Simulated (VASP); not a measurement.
A run of VASP 6.6.1 is set up as follows.

INCAR

```
SYSTEM = Si2N
ALGO = Normal ; EDIFF = 1E-6
ENCUT = 600 ; GGA = PE
GGA_COMPAT = .FALSE. ; ISIF = 2
ISMEAR = 0 ; LASPH = .TRUE.
LCHARG = .FALSE. ; LREAL = .FALSE.
LWAVE = .FALSE. ; NBANDS = 22
NELM = 120 ; PREC = Accurate
SIGMA = 0.2
```

The input KPOINTS:

```
k-points
0
G
  4 4 4
  0 0 0
```

Contents of POSCAR:

```
Si2N
1.0
    4.0846727503      0.0000000000      0.0000000000
    0.0000000000      4.0846727503      0.0000000000
    0.0000000000      0.0000000000      4.4413978317
Si N
4 2
Direct
    0.2500703192      0.2500703192      0.3032899139
    0.7499296808      0.7499296808      0.3032899139
    0.2499296808      0.7500703192      0.8032899139
    0.7500703192      0.2499296808      0.8032899139
    0.0000000000      0.0000000000      0.0534211722
    0.5000000000      0.5000000000      0.5534211722
```

Potentials or basis: VASP PAW PBE potentials, release 64 (Si, N).

Command:

```console
$ cat potpaw_PBE.64/Si/POTCAR potpaw_PBE.64/N/POTCAR > POTCAR
$ mpirun -np 1 vasp_std > vasp.out
```

Question: What does it give for the band gap on the k mesh?

Answer: Zero (bands 13 and 14 overlap by 2.80 eV).

Question: What does it give for the pressure?

Answer: 0.0 GPa.

Stress tensor (GPa, compression positive):
```
-0.05  0.00  0.00
 0.00 -0.05  0.00
 0.00  0.00  0.05
```

Caveat: the k points lie up to 0.38 Å⁻¹ apart, too coarse for converged energies and pressures of a metal.

The PBE single point behind this (6 atoms in its input) took 17 s on one MPI rank of Intel Xeon 8481C. The host was shared with other jobs.
